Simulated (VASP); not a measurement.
A run of VASP 6.6.1 is set up as follows.

File INCAR:

```
SYSTEM = Si2W
PREC     = Accurate       ! precision mode
ENCUT    = 520            ! plane-wave cutoff, eV
EDIFF    = 1E-7           ! SCF threshold, eV
ISMEAR   = 0              ! smearing method
SIGMA    = 0.15           ! smearing width, eV
LREAL    = .FALSE.        ! projectors in reciprocal space
LASPH    = .TRUE.         ! aspherical terms in the spheres
NELM     = 100            ! most SCF steps
ALGO     = Fast           ! electronic algorithm
ISIF     = 2              ! what is computed and relaxed
LWAVE    = .FALSE.        ! write WAVECAR
LCHARG   = .TRUE.         ! write CHGCAR
GGA      = PS             ! functional
LVHAR    = .TRUE.       
NBANDS   = 56             ! bands
KPAR     = 4
```

File KPOINTS:

```
regular mesh
0
G
  15 15 3
  0 0 0
```

POSCAR

```
Si2W
1.0
   -3.2024995638      0.0000000000      0.0000000000
    0.0000000000     -3.2024995638      0.0000000000
   -1.2809998255      0.0000000000     15.6314650473
Si W
8 4
Direct
    0.3831002111      0.5000000000      0.2922494723
    0.9831002111      1.0000000000      0.0422494723
    0.1831002111      0.5000000000      0.7922494723
    0.7831002111      1.0000000000      0.5422494723
    0.3168997889      0.5000000000      0.4577505277
    0.9168997889      1.0000000000      0.2077505277
    0.1168997889      0.5000000000      0.9577505277
    0.7168997889      1.0000000000      0.7077505277
   -0.3500000000      1.0000000000      0.8750000000
    0.2500000000      0.5000000000      0.6250000000
   -0.1500000000      0.0000000000      0.3750000000
    0.4500000000      0.5000000000      0.1250000000
```

Potentials or basis: VASP PAW PBE potentials, release 64 (Si, W_sv).

Run with:

```sh
$ cat potpaw_PBE.64/Si/POTCAR potpaw_PBE.64/W_sv/POTCAR > POTCAR
$ mpirun -np 4 vasp_std > vasp.out
```

(1) Predict the pressure.

(2) What does it give for the band gap on the k mesh?

Answers

(1) 5.8 GPa.

(2) zero (bands 44 and 45 overlap by 0.98 eV).

Caveat: the cell differs from its parent crystal (the part above a cut slid along it); the stress differs along the axes, from 0 to 9 GPa; the PAW data sets were made with another functional, which shifts forces and pressure a little; spin-orbit coupling is left out, which moves the levels of the heavy elements.

Time and hardware: the PBEsol single point behind this (12 atoms in its input) needed 20 min (wall time) on 4 MPI ranks of virtual AMD Turin. The host was shared with other jobs, which can slow a run.
